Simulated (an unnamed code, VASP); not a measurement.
**One calculation of CdSe, two programs**

```xyz
2
Lattice="0.0000 3.0678 3.1905 3.0678 0.0000 3.1905 3.0678 3.0678 0.0000" Properties=species:S:1:pos:R:3 pbc="T T T"
Cd    0.0000    0.0000    0.0000
Se    1.5339    1.5339    1.5952
```

Change from the starting cell: uniaxial_z strain +4.0%.

Alike in both runs: task single point; functional HSE06; k mesh 6 × 6 × 6; no spin polarisation.

|  | VASP | unnamed code |
| --- | --- | --- |
| version | VASP 6.6.1 | unnamed code |
| potentials or method | VASP PAW PBE potentials, release 64 (Cd, Se) | plane waves, PAW |
| plane-wave cutoff (eV) | 520 | 420 |
| occupations | gaussian, width 0.01 eV | fixed |
| valence electrons in the cell | 18 | 36 |

The unnamed code gave:

| Item | Value |
| --- | --- |
| gap on the k mesh at the Fermi level (eV) | 1.34 |
| pressure (GPa) | -1.7 |
| traceless stress, the component that is largest in VASP (GPa) | -0.59 |

Problem. Estimate VASP's values.

Solution. gap on the k mesh at the Fermi level (eV): 1.34; pressure (GPa): -1.5; traceless stress, the component that is largest in VASP (GPa): -0.58.

VASP's potentials hold 18 valence electrons a cell and the unnamed code's 36, so a difference there can come from the potentials and not from the codes. The unnamed code's warnings: stress exchange threshold loose, stress scf threshold loose.

Run times:

|  | VASP | unnamed code |
| --- | --- | --- |
| wall time | not given | 28 s |
| run on | 2 cores (one MPI rank each) | 2 threads |
| processor | Intel Xeon Platinum 8375C (Ice Lake) | AMD EPYC 7R13 (Zen 3) |
| GPUs | none | 1 NVIDIA H100 GPU |
| launch command | `mpirun -np 2 vasp_std > vasp.out` | not recorded |

Each time is that of a single run on a host shared with other jobs, which can slow it. A run may also have computed things that aren't shown. The unnamed code was a development build.
